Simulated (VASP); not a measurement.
# H14SO6 in VASP: further runs

Runs on H14SO6. Level: PBE. Tasks: single point, molecular dynamics.

All numbers are computed with VASP 6.6.1; they aren't measurements. Logs are shortened: lines on timing, memory, paths and dates and some standing lists are left out, and cuts for length are marked.

## 1. The cell of the first run

The cell holds an amorphous packing of atoms, 21 atoms: a = 6.782 Å, b = 6.782 Å, c = 6.782 Å, α = 90.00°, β = 90.00°, γ = 90.00°.

## 2. Single point, PBE

The input, INCAR:

```
SYSTEM = H14SO6
PREC = Accurate ; ENCUT = 520
EDIFF = 1E-7 ; ISMEAR = -1
SIGMA = 0.05 ; LREAL = Auto
LASPH = .True. ; NELM = 60
ALGO = Normal ; ISIF = 2
LWAVE = .False. ; LCHARG = .False.
GGA = PE ; NBANDS = 44
```

The input, KPOINTS:

```
regular mesh
0
Gamma
  1 1 1
  0 0 0
```

The input, POSCAR:

```
H14SO6
1.0
    6.7824230000      0.0000000000      0.0000000000
    0.0000000000      6.7824230000      0.0000000000
    0.0000000000      0.0000000000      6.7824230000
O H S
6 14 1
Direct
    0.5715252450      0.7333193959      0.1061746920
    0.8869029322      0.2913958603      0.6562042791
    0.3498292704      0.7624952157      0.5143246769
    0.4258920919      0.1054262532      0.1878025790
    0.0657148584      0.6487729042      0.7821536836
    0.6856729699      0.3581770188      0.9962170573
    0.5838842925      0.7064118230      0.2466841504
    0.5959558684      0.6039202620      0.0433885266
    0.8524188472      0.2933768661      0.5171786975
    0.9607035559      0.4153346801      0.6774073776
    0.3554541488      0.8954246691      0.4593750746
    0.2850168680      0.6820546257      0.4122233571
    0.4491242728     -0.0227978846      0.1241850038
    0.5234613904      0.1924639920      0.1227508385
    0.1707042016      0.7091868970      0.6997799569
   -0.0368686950      0.7485503946      0.7934926732
    0.8113297205      0.3611883975      1.0702271214
    0.7279701886      0.3221578202      0.8605552411
    0.1250335063      0.5320168781      0.0579842812
    0.2246000668      0.2869989117      0.1957966668
    0.0971328994      0.4414348194      0.2356181653
```

Potentials or basis: VASP PAW PBE potentials, release 64 (O, H, S).

Command:

```
$ cat potpaw_PBE.64/O/POTCAR potpaw_PBE.64/H/POTCAR potpaw_PBE.64/S/POTCAR > POTCAR
$ mpirun -np 1 vasp_gam > vasp.out
```

OUTCAR:

```text
SYSTEM = H14SO6
   PREC = Accurate
   ENCUT = 520
   EDIFF = 1E-7
   ISMEAR = -1
   LREAL = Auto
   LASPH = .True.
   NELM = 60
   ISIF = 2
   GGA = PE

 ion  position               nearest neighbor table
   1  0.572  0.733  0.106-   7 0.97   8 0.99
   2  0.887  0.291  0.656-   9 0.97  10 0.99
   3  0.350  0.762  0.514-  11 0.98  12 0.99
   4  0.426  0.105  0.188-  13 0.98  14 0.99
   5  0.066  0.649  0.782-  16 0.97  15 0.99
   6  0.686  0.358  0.996-  17 0.99  18 0.99
   7  0.584  0.706  0.247-   1 0.97
   8  0.596  0.604  0.043-   1 0.99
   9  0.852  0.293  0.517-   2 0.97
  10  0.961  0.415  0.677-   2 0.99
  11  0.355  0.895  0.459-   3 0.98
  12  0.285  0.682  0.412-   3 0.99
  13  0.449  0.977  0.124-   4 0.98
  14  0.523  0.192  0.123-   4 0.99
  15  0.171  0.709  0.700-   5 0.99
  16  0.963  0.749  0.793-   5 0.97
  17  0.811  0.361  0.070-   6 0.99
  18  0.728  0.322  0.861-   6 0.99
  19  0.125  0.532  0.058-  21 1.37
  20  0.225  0.287  0.196-  21 1.38
  21  0.097  0.441  0.236-  19 1.37  20 1.38

  LATTYP: Found a simple cubic cell.
 ALAT       =     6.7824230000

  Lattice vectors:

 A1 = (   6.7824230000,   0.0000000000,   0.0000000000)
 A2 = (   0.0000000000,   6.7824230000,   0.0000000000)
 A3 = (   0.0000000000,   0.0000000000,   6.7824230000)

Analysis of symmetry for initial positions (statically):
=====================================================================
 Subroutine PRICEL returns:
 Original cell was already a primitive cell.

 Routine SETGRP: Setting up the symmetry group for a
 simple cubic supercell.

 Subroutine GETGRP returns: Found  1 space group operations
 (whereof  1 operations were pure point group operations)
 out of a pool of 48 trial point group operations.

The static configuration has the point symmetry C_1 .

Analysis of symmetry for dynamics (positions and initial velocities):
=====================================================================
 Subroutine PRICEL returns:
 Original cell was already a primitive cell.

 Routine SETGRP: Setting up the symmetry group for a
 simple cubic supercell.

 Subroutine GETGRP returns: Found  1 space group operations
 (whereof  1 operations were pure point group operations)
 out of a pool of 48 trial point group operations.

The dynamic configuration has the point symmetry C_1 .

 Subroutine INISYM returns: Found  1 space group operations
 (whereof  1 operations are pure point group operations),
 and found     1 'primitive' translations

----------------------------------------------------------------------------------------

                                     Primitive cell

  volume of cell :     312.0000

  direct lattice vectors                    reciprocal lattice vectors
     6.782423000  0.000000000  0.000000000     0.147439934  0.000000000  0.000000000
     0.000000000  6.782423000  0.000000000     0.000000000  0.147439934  0.000000000
     0.000000000  0.000000000  6.782423000     0.000000000  0.000000000  0.147439934

  length of vectors
     6.782423000  6.782423000  6.782423000     0.147439934  0.147439934  0.147439934

  position of ions in fractional coordinates (direct lattice)
     0.571525245  0.733319396  0.106174692
     0.886902932  0.291395860  0.656204279
     0.349829270  0.762495216  0.514324677
     0.425892092  0.105426253  0.187802579
     0.065714858  0.648772904  0.782153684
     0.685672970  0.358177019  0.996217057
[... 13 lines left out ...]
     0.224600067  0.286998912  0.195796667
     0.097132899  0.441434819  0.235618165

  ion indices of the primitive-cell ions
   primitive index   ion index
                 1           1
                 2           2
                 3           3
                 4           4
                 5           5
                 6           6
[... 13 lines left out ...]
                20          20
                21          21

----------------------------------------------------------------------------------------

 KPOINTS: regular mesh

Automatic generation of k-mesh.
 Grid dimensions read from file:
 generate k-points for:    1    1    1

 Generating k-lattice:

  Cartesian coordinates                     Fractional coordinates (reciprocal lattice)
     0.147439934  0.000000000  0.000000000     1.000000000  0.000000000  0.000000000
     0.000000000  0.147439934  0.000000000     0.000000000  1.000000000  0.000000000
     0.000000000  0.000000000  0.147439934     0.000000000  0.000000000  1.000000000

  Length of vectors
     0.147439934  0.147439934  0.147439934

  Shift w.r.t. Gamma in fractional coordinates (k-lattice)
     0.000000000  0.000000000  0.000000000

 Subroutine IBZKPT returns following result:
 ===========================================

 Found      1 irreducible k-points:

 Following reciprocal coordinates:
            Coordinates               Weight
  0.000000  0.000000  0.000000      1.000000
   k-points           NKPTS =      1   k-points in BZ     NKDIM =      1   number of bands    NBANDS=     44
   number of dos      NEDOS =    301   number of ions     NIONS =     21
   total plane-waves  NPLWV = 125000
   dimension x,y,z NGX =    50 NGY =   50 NGZ =   50
   dimension x,y,z NGXF=   100 NGYF=  100 NGZF=  100
   ions per type =               6  14   1
   NGX,Y,Z   is equivalent  to a cutoff of  12.26, 12.26, 12.26 a.u.
   NGXF,Y,Z  is equivalent  to a cutoff of  24.51, 24.51, 24.51 a.u.
 SYSTEM =  H14SO6
   PREC   = accura    normal or accurate (medium, high low for compatibility)
   ISTART =      0    job   : 0-new  1-cont  2-samecut
   ICHARG =      2    charge: 1-file 2-atom 10-const
   ISPIN  =      1    spin polarized calculation?
   LNONCOLLINEAR =      F non collinear calculations
   LSORBIT =      F    spin-orbit coupling
   LASPH  =      T    aspherical Exc in radial PAW
   ENCUT  =  520.0 eV  38.22 Ry    6.18 a.u.  12.61 12.61 12.61*2*pi/ulx,y,z
   NELM   =     60;   NELMIN=  2; NELMDL= -5     # of ELM steps
   EDIFF  = 0.1E-06   stopping-criterion for ELM
   LREAL  =      T    real-space projection
   EDIFFG = 0.1E-05   stopping-criterion for IOM
   NSW    =      0    number of steps for IOM
   IBRION =     -1    ionic relax: 0-MD 1-quasi-New 2-CG
   NFREE  =      0    steps in history (QN), initial steepest desc. (CG)
   ISIF   =      2    stress and relaxation
   ISYM   =      2    0-nonsym 1-usesym 2-fastsym
   POTIM  = 0.5000    time-step for ionic-motion
   TEBEG  =    0.0;   TEEND  =   0.0 temperature during run
   PSTRESS=    0.0 pullay stress
   NELECT =      56.0000    total number of electrons
   NUPDOWN=      -1.0000    fix difference up-down
   EMIN   =  10.00;   EMAX   =-10.00  energy-range for DOS
   EFERMI =   0.00;   METHOD = LEGACY
   ISMEAR =    -1;   SIGMA  =   0.05  broadening in eV -4-tet -1-fermi 0-gaus
   EFERMI_NEDOS =   21; number of points for ismear=-14 and -15
   IALGO  =     38    algorithm
   IMIX   =      4    mixing-type and parameters
     AMIX     =   0.40;   BMIX     =  1.00
     AMIX_MAG =   1.60;   BMIX_MAG =  1.00
  volume/ion in A,a.u.               =      14.86       100.26
  Fermi-wavevector in a.u.,A,eV,Ry     =   0.923463  1.745091 11.602819  0.852783
  Thomas-Fermi vector in A             =   2.049102
   LORBIT       =      0    0 simple, 1 ext, 2 COOP (PROOUT), +10 PAW based schemes
   GGA     = PE    functional components
   LHFCALC =     F    Hartree Fock is set to
   AEXX    =    0.0000 exact exchange contribution
   IVDW    =     0    specifies the selected vdW correction
   LEPSILON=     F    determine dielectric tensor
   LRPA    =     F    only Hartree local field effects (RPA)
 non-spin polarized calculation
  energy-cutoff  :      520.00
  volume of cell :      312.00
 maximum number of plane-waves:      4193
 NGX is ok and might be reduce to    50
   NGX = 25   NGY = 25   NGZ = 25

 number of electron      56.0000009 magnetization

 Free energy of the ion-electron system (eV)
  ---------------------------------------------------
  ext. energy  EPLUGINS =         0.00000000
  ---------------------------------------------------
  free energy    TOTEN  =       -99.03471716 eV

  energy without entropy =      -99.03471716  energy(sigma->0) =      -99.03471716

 E-fermi :  -2.8341     XC(G=0):  -5.6134

 val. band max:       -4.0518980313   @ k =   0.0000   0.0000   0.0000
 cond. band min:       0.3815733927   @ k =   0.0000   0.0000   0.0000
 fundamental gap:      4.4334714240
 Fermi energy:        -2.8341371790

 k-point     1 :       0.0000    0.0000    0.0000
  band No.  band energies     occupation
      1     -23.1870      2.00000
      2     -23.0249      2.00000
      3     -22.8343      2.00000
      4     -22.6393      2.00000
      5     -22.3664      2.00000
      6     -22.1382      2.00000
[... 32 lines left out ...]
     39       5.5628      0.00000
     40       5.7509      0.00000
 [bands above 40 left out]

------------------------ aborting loop because EDIFF is reached ----------------------------------------

  FORCE on cell =-STRESS in cart. coord.  units (eV):
  Direction    XX          YY          ZZ          XY          YZ          ZX
  --------------------------------------------------------------------------------------
  -------------------------------------------------------------------------------------
  Total       -0.0047364     -0.2801827     -0.0041653      0.1290722      0.2601844      0.0454563
  in kB       -0.0243221     -1.4387896     -0.0213897      0.6628097      1.3360949      0.2334262
  external PRESSURE =      -0.4948338 kB  Pullay stress =       0.0000000 kB

 VOLUME and BASIS-vectors are now :
 -----------------------------------------------------------------------------
  energy-cutoff  :      520.00
  volume of cell :      312.00
      direct lattice vectors                 reciprocal lattice vectors
     6.782423000  0.000000000  0.000000000     0.147439934  0.000000000  0.000000000
     0.000000000  6.782423000  0.000000000     0.000000000  0.147439934  0.000000000
     0.000000000  0.000000000  6.782423000     0.000000000  0.000000000  0.147439934

 POSITION                                       TOTAL-FORCE (eV/Angst)
 -----------------------------------------------------------------------------------
      3.87633      4.97368      0.72012        -0.003802     -0.010481      0.057939
      6.01535      1.97637      4.45065        -0.022744      0.018823      0.025658
      2.37269      5.17157      3.48837        -0.042673     -0.015596      0.019273
      2.88858      0.71505      1.27376        -0.062543      0.019368      0.057740
      0.44571      4.40025      5.30490        -0.087169      0.034505     -0.019408
      4.65052      2.42931      6.75677         0.093540     -0.058470      0.100783
[... 13 lines left out ...]
      1.52333      1.94655      1.32798        -0.050468      0.039495      0.027660
      0.65880      2.99400      1.59806         0.092797     -0.005855     -0.088876
 -----------------------------------------------------------------------------------
    total drift:                                0.008849      0.003836      0.002614

  FREE ENERGIE OF THE ION-ELECTRON SYSTEM (eV)
  ---------------------------------------------------
  free  energy   TOTEN  =       -99.0347171629 eV

  energy  without entropy=      -99.0347171628  energy(sigma->0) =      -99.03471716
```

Run time: 22 s. Hardware: 1 thread of Intel Xeon Platinum 8488C (Sapphire Rapids), shared host; peak memory 0.31 GiB.

What came out:

```yaml
Free_energy: -99.0347 eV
Pressure: 0.0 GPa
Largest_force: 0.162 eV/Å
Band_gap_on_the_k_mesh: 4.43 eV
```

Forces on the atoms (eV/Å):
```
O   -0.004 -0.010  0.058
O   -0.023  0.019  0.026
O   -0.043 -0.016  0.019
O   -0.063  0.019  0.058
O   -0.087  0.035 -0.019
O    0.094 -0.058  0.101
H   -0.010  0.059  0.023
H    0.009 -0.025 -0.041
H   -0.061 -0.055 -0.046
H    0.073  0.113  0.090
H    0.033  0.116 -0.056
H   -0.016 -0.074 -0.061
H   -0.001 -0.150 -0.025
H    0.041  0.091 -0.021
H    0.090  0.005 -0.040
H    0.033 -0.018  0.048
H   -0.100 -0.010 -0.009
H    0.017 -0.007 -0.102
H   -0.025 -0.066  0.059
H   -0.050  0.039  0.028
S    0.093 -0.006 -0.089
```

Caveat: the k points lie up to 0.93 Å⁻¹ apart.

## 3. Single point, PBE

The input, INCAR:

```
PREC     = Accurate       # precision mode
ENCUT    = 520            # plane-wave cutoff, eV
EDIFF    = 1E-6           # SCF threshold, eV
ISMEAR   = -1             # smearing method
SIGMA    = 0.05           # smearing width, eV
LREAL    = Auto         
LASPH    = True           # aspherical terms in the spheres
NELM     = 80             # most SCF steps
ALGO     = Normal         # electronic algorithm
ISIF     = 2              # what is computed and relaxed
LWAVE    = False          # write WAVECAR
LCHARG   = False          # write CHGCAR
GGA      = PE             # functional
NBANDS   = 44             # bands
```

The input, KPOINTS:

```
regular mesh
0
Gamma
  1 1 1
```

The input, POSCAR:

```
H14SO6
1.0
    6.7824230000      0.0000000000      0.0000000000
    0.0000000000      6.7824230000      0.0000000000
    0.0000000000      0.0000000000      6.7824230000
O H S
6 14 1
Direct
    0.6538076437      0.8544733939     -0.0280725634
    0.8632165820      0.2554249418      0.6577737779
    0.4003878850      0.6786217846      0.4920955240
    0.5189443360      0.0173831682      0.3090783338
    0.0420056372      0.5809280843      0.6487357099
    0.6072018805      0.4541149970      1.0280986603
    0.7839381295      0.7878747757     -0.0080059884
    0.5764016783      0.7580181891      0.0291931069
    0.9676335434      0.2133308406      0.5815473320
    0.9215143320      0.3352784101      0.7655523697
    0.4330310864      0.8178345703      0.5007502481
    0.4859620227      0.6054620893      0.5745144471
    0.6381200347      0.0522379686      0.2421700917
    0.3978519181      0.0607452528      0.2255388672
    0.1654718380      0.6202503147      0.6760120977
   -0.0065758211      0.6296274945      0.5237213898
    0.5407949342      0.3207850646      1.0257838534
    0.6513306528      0.4420249224      0.8825754454
    0.0262000763      0.6223734497      0.0094508998
    0.2661290810      0.5621442367      0.1958297204
    0.0896139919      0.5030650551      0.1578639374
```

Potentials or basis: VASP PAW PBE potentials, release 64 (O, H, S).

Command:

```
$ cat potpaw_PBE.64/O/POTCAR potpaw_PBE.64/H/POTCAR potpaw_PBE.64/S/POTCAR > POTCAR
$ mpirun -np 1 vasp_gam > vasp.out
```

Run time: 24 s. Hardware: 1 thread of Intel Xeon Platinum 8488C (Sapphire Rapids), shared host; peak memory 0.32 GiB.

The run converged. Its results:

```yaml
Free_energy: -96.0032 eV
Pressure: 2.1 GPa
Largest_force: 4.958 eV/Å
Band_gap_on_the_k_mesh: 3.59 eV
```

Forces in eV/Å, atoms in the order of the input:
```
O    3.093  1.195 -1.179
O   -2.730  0.481  2.586
O   -1.151  0.169 -0.582
O   -3.247  0.826 -0.119
O   -4.821 -1.147  0.161
O   -0.148 -2.300 -2.887
H   -0.804  0.921 -0.467
H   -2.082 -1.974  1.297
H    2.227 -0.649 -1.522
H    0.026 -0.433 -1.102
H    0.572  0.150 -0.160
H    1.057 -0.417  0.704
H    0.372  0.154 -0.771
H    2.488 -0.674  1.229
H    4.378  1.799  0.058
H    0.549  0.030  0.035
H    0.442  1.331  0.687
H   -0.303  0.651  1.941
H    0.800 -0.068  0.213
H    1.522  1.090 -0.023
S   -2.239 -1.133 -0.097
```

Stress tensor (GPa, compression positive):
```
 4.12  2.75 -1.85
 2.75  2.02 -0.70
-1.85 -0.70  0.05
```

Levels at points of the mesh, in eV from the valence-band top:
| k point | band 26 | band 27 | band 28 | band 29 | band 30 | band 31 |
| --- | --- | --- | --- | --- | --- | --- |
| (0.00, 0.00, 0.00) | -0.41 | -0.11 | 0.00 | 3.59 | 5.73 | 6.12 |

Caveat: the k points lie up to 0.93 Å⁻¹ apart.

## 4. Single point, PBE

The input, INCAR:

```
  PREC = Accurate
  ENCUT = 520
  EDIFF = 1E-6
  ISMEAR = -1
  SIGMA = 0.05
  LREAL = Auto
  LASPH = True
  NELM = 80
  ALGO = Normal
  ISIF = 2
  LWAVE = False
  LCHARG = True
  GGA = PE
  LELF = True
  LVHAR = True
  NBANDS = 44
```

KPOINTS is that of step 3.

The input, POSCAR:

```
H14SO6
1.0
    6.7824230000      0.0000000000      0.0000000000
    0.0000000000      6.7824230000      0.0000000000
    0.0000000000      0.0000000000      6.7824230000
O H S
6 14 1
Direct
    0.6978184640      0.9094684894     -0.1120985819
    0.7884203035      0.1906693227      0.6877925485
    0.4146895586      0.5746176551      0.4785310500
    0.5810460362     -0.0223961260      0.3796135983
   -0.0318322818      0.6754665700      0.6932773140
    0.5711233286      0.4532156134      1.0162592336
    0.6507703810      1.0032992634     -0.2014619259
    0.7441293473      0.9727791971      0.0179581840
    0.7687665603      0.2618533229      0.5594755738
    0.9231804032      0.1774439607      0.6838853902
    0.4777643624      0.6510800049      0.3768122395
    0.4113279281      0.6381790107      0.6111532707
    0.4670897112     -0.1031489779      0.4287405843
    0.5013547518      0.0311835461      0.2863430960
    0.0441730042      0.6729748351      0.5762542383
   -0.0793374285      0.8090176623      0.7411805486
    0.6254549443      0.3467492370      0.9266010097
    0.6585552095      0.5625275805      0.9786030744
    0.0918993109      0.5110857875     -0.0662889944
    0.3293070928      0.5498330022      0.0893486001
    0.1290394303      0.5248861653      0.1468649183
```

Command:

```
$ cat potpaw_PBE.64/O/POTCAR potpaw_PBE.64/H/POTCAR potpaw_PBE.64/S/POTCAR > POTCAR
$ mpirun -np 1 vasp_gam > vasp.out
```

Wall time 25 s (1 thread of Intel Xeon Platinum 8488C (Sapphire Rapids), shared host); peak memory 0.32 GiB.

The run converged. Its results:

* Free energy: -96.1409 eV
* Pressure: 0.4 GPa
* Largest force: 4.847 eV/Å
* Band gap on the k mesh: 2.79 eV

Forces in eV/Å, atoms in the order of the input:
```
O    1.265 -2.080  4.064
O   -2.885  2.066 -1.935
O   -0.845 -0.420  1.470
O    0.272 -2.511  2.774
O   -1.037  0.479  1.796
O    1.378 -0.872 -1.382
H   -0.280  1.894 -1.119
H   -0.907 -0.717 -2.231
H   -0.438 -0.478  1.090
H    3.348 -0.505  0.456
H    0.502  0.307  0.146
H    0.506 -0.207 -1.279
H    1.287  0.160  0.636
H   -1.760  2.684 -3.632
H    0.568  0.631 -1.155
H    0.395 -1.376 -0.796
H   -0.629  0.967  0.802
H   -0.272  0.031  0.113
H   -0.080  0.312  2.061
H   -1.357 -0.372  0.659
S    0.968  0.006 -2.537
```

Stress tensor (GPa, compression positive):
```
 1.30 -0.61  1.24
-0.61  1.28 -2.96
 1.24 -2.96 -1.45
```

Levels at points of the mesh, in eV from the valence-band top:
| k point | band 24 | band 25 | band 26 | band 27 | band 28 | band 29 | band 30 | band 31 | band 32 | band 33 |
| --- | --- | --- | --- | --- | --- | --- | --- | --- | --- | --- |
| (0.00, 0.00, 0.00) | -2.10 | -1.91 | -1.58 | -1.27 | 0.00 | 2.79 | 4.94 | 5.62 | 5.74 | 6.37 |

Caveat: the k points lie up to 0.93 Å⁻¹ apart.

(Part 1 of 2 ends here.)
